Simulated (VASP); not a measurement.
Input of a VASP 6.6.1 run:

The input INCAR:

```
SYSTEM = CoAuC4N4
  PREC = Accurate
  ENCUT = 520
  EDIFF = 1E-7
  ISMEAR = 0
  SIGMA = 0.1
  LREAL = .False.
  LASPH = .True.
  NELM = 150
  ALGO = Normal
  ISIF = 2
  LWAVE = .False.
  LCHARG = .True.
  ISPIN = 2
  MAGMOM = 3 0 0 0 0 0 0 0 0 0
  LORBIT = 11
  LMAXMIX = 4
  GGA = PE
  LELF = .True.
  LVHAR = .True.
  NBANDS = 43
```

KPOINTS

```
regular mesh
0
Gamma
  4 4 4
  0 0 0
```

POSCAR

```
CoAuC4N4
1.0
    5.8826218900      0.0000000000      0.0000000000
    0.0000000000      5.8826218900      0.0000000000
    0.0000000000      0.0000000000      5.8826218900
Co C Au N
1 4 1 4
Direct
    0.5000000000      0.5000000000      0.5000000000
    0.1881440800      0.1881440800      0.1881440800
    0.1881440800      0.8118559200      0.8118559200
    0.8118559200      0.1881440800      0.8118559200
    0.8118559200      0.8118559200      0.1881440800
    0.0000000000      0.0000000000      0.0000000000
    0.3029738000      0.3029738000      0.3029738000
    0.3029738000      0.6970262000      0.6970262000
    0.6970262000      0.3029738000      0.6970262000
    0.6970262000      0.6970262000      0.3029738000
```

Potentials or basis: VASP PAW PBE potentials, release 64 (Co, C, Au, N).

Command:

```bash
$ cat potpaw_PBE.64/Co/POTCAR potpaw_PBE.64/C/POTCAR potpaw_PBE.64/Au/POTCAR potpaw_PBE.64/N/POTCAR > POTCAR
$ mpirun -np 1 vasp_std > vasp.out
```

(1) Estimate the net moment.

(2) Estimate the pressure.

## Answers

(1) 3.88 μB per cell.

(2) 4.3 GPa.

Caveat: the cell stands under pressure; a cell with one magnetic atom can't hold antiferromagnetic order, which such compounds often take.

Cost: the PBE single point behind this (10 atoms in its input) took 6.4 min on one MPI rank of Intel Xeon 8481C. The host was shared with other jobs.
